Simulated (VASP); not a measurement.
Write the native input for VASP 6.6.1 that does the following.

```yaml
Task: single point
Functional: r2SCAN
Potentials_or_basis: VASP PAW PBE potentials, release 64 (Ni)
Cutoff: 520 eV
k_mesh: 14 × 14 × 7
Occupations: fermi-dirac, width 0.1 eV
Spin: no spin polarisation
Dipole_correction: no
Further_INCAR_settings: ALGO = Normal; EDIFF = 1e-07; NBANDS = 17
```

Crystal: Ni.

```xyz
2
Lattice="0.0000 1.7691 1.7691 1.7691 0.0000 1.7691 3.5382 3.5382 0.0000" Properties=species:S:1:pos:R:3 pbc="T T T"
Ni    0.0000    0.0000    0.0000
Ni    1.7691    1.7691    0.0000
```

The input as run:

POSCAR

```
Ni
1.0
    0.0000000000      1.7691000000      1.7691000000
    1.7691000000      0.0000000000      1.7691000000
    3.5382000000      3.5382000000      0.0000000000
Ni
2
Direct
    0.0000000000      0.0000000000      0.0000000000
    0.0000000000      0.0000000000      0.5000000000
```

INCAR.step1

```
SYSTEM = Ni
ALGO = Normal
EDIFF = 1E-4
ENCUT = 520
GGA = PE
ISMEAR = -1
LASPH = .True.
LCHARG = .False.
LREAL = .False.
LWAVE = .True.
NBANDS = 17
NELM = 60
PREC = Accurate
SIGMA = 0.1
```

INCAR.step2

```
SYSTEM = Ni
ALGO = Normal
EDIFF = 1E-7
ENCUT = 520
ISIF = 2
ISMEAR = -1
ISTART = 1
LASPH = .True.
LCHARG = .False.
LMIXTAU = .True.
LREAL = .False.
LWAVE = .False.
METAGGA = R2SCAN
NBANDS = 17
NELM = 60
PREC = Accurate
SIGMA = 0.1
```

KPOINTS

```
k-points
0
Gamma
  14 14 7
  0 0 0
```

Potentials or basis: VASP PAW PBE potentials, release 64 (Ni).

Launch:

```console
$ cat potpaw_PBE.64/Ni/POTCAR > POTCAR
$ cp INCAR.step1 INCAR
$ mpirun -np 1 vasp_std > vasp.out
$ cp INCAR.step2 INCAR
$ mpirun -np 1 vasp_std > vasp.out
```

Results of the run:

* Pressure: -11.5 GPa
* Band gap on the k mesh: zero (band 10 reaches 8.90 eV, above the bottom of band 11 at 8.06 eV)

Caveat: the PAW data sets were made with another functional, which shifts forces and pressure a little; the run has no spin polarisation.

Run time: 3.5 min on 1 thread of Intel(R) Xeon(R) Platinum 8488C (Sapphire Rapids) (shared host), peak memory 0.18 GiB.
